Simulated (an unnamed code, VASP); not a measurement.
H18C11S5O5: VASP beside the unnamed code

```
C H O S
1.0
     8.84082    0.00000    0.00000
     0.00000    8.84082    0.00000
     0.00000    0.00000    8.84082
C H O S
11 18 5 5
Direct
  0.97514 0.07860 0.00305
  0.07879 0.20269 0.06325
  0.29687 0.03593 0.55978
  0.27107 0.11165 0.71285
  0.37049 0.61598 0.83464
  0.19954 0.59169 0.83973
  0.46035 0.34327 0.29033
  0.76720 0.61076 0.04734
  0.75053 0.96500 0.59840
  0.89949 0.36140 0.37946
  0.32169 0.84402 0.18699
  0.88017 0.05648 0.08051
  0.92624 0.11018 0.89306
  0.03655 0.97137 0.98705
  0.17717 0.22076 0.98953
  0.01804 0.31081 0.07194
  0.12266 0.17433 0.17625
  0.26435 0.11096 0.46589
  0.41633 0.00572 0.54344
  0.22966 0.93176 0.54910
  0.30051 0.03589 0.80700
  0.33985 0.21478 0.72517
  0.15185 0.14368 0.72711
  0.43089 0.52289 0.89064
  0.41195 0.62289 0.71748
  0.40348 0.72180 0.89107
  0.13837 0.68413 0.78333
  0.16738 0.48530 0.78393
  0.15823 0.58504 0.95678
  0.45016 0.28654 0.17121
  0.76154 0.52896 0.94345
  0.74391 0.07863 0.53049
  0.81282 0.32494 0.28686
  0.39686 0.93135 0.12188
  0.47305 0.41923 0.45047
  0.77483 0.72140 0.18543
  0.75896 0.81230 0.68841
  0.01519 0.41128 0.50398
  0.22172 0.72571 0.27347
```

Alike in both runs: functional PBE; k mesh 1 × 1 × 1; occupations fermi-dirac, width 0.02 eV; no spin polarisation.

The unnamed code relaxed the structure, and its values are those at the end. VASP's run is a single point on that final structure, the one shown.

|  | VASP | unnamed code |
| --- | --- | --- |
| version | VASP 6.6.1 | unnamed code |
| potentials or method | VASP PAW PBE potentials, release 64 (C_h, H_h, O_h, S) | scalar-relativistic, plane waves, PAW |
| plane-wave cutoff (eV) | 1000 | 420 |
| valence electrons in the cell | 122 | 122 |

VASP gave:

| Item | Value |
| --- | --- |
| gap on the k mesh at the Fermi level (eV) | 4.89 |
| rms of the force components (eV/Å) | 0.109 |

Problem. Estimate the unnamed code's values.

Solution. gap on the k mesh at the Fermi level (eV): 4.87; rms of the force components (eV/Å): 0.062.

The unnamed code's warnings: xc potential rough in thin density.

Time and hardware:

|  | VASP | unnamed code |
| --- | --- | --- |
| wall time | not given | 32 s |
| run on | 1 core | 1 thread |
| processor | Intel Xeon 6975P-C (Granite Rapids) | Intel Xeon Platinum 8488C (Sapphire Rapids) |
| launch command | `mpirun -np 1 vasp_gam > vasp.out` | `dft run input.yaml --threads 1 --pin off --max-ram 3072MiB --backend cpu --events-out ev --progress --plain --runs-dir out` |

Each run was timed once on a shared host, so it is rough. The unnamed code's time covers its whole relaxation, of 8 steps. The unnamed code was a development build.
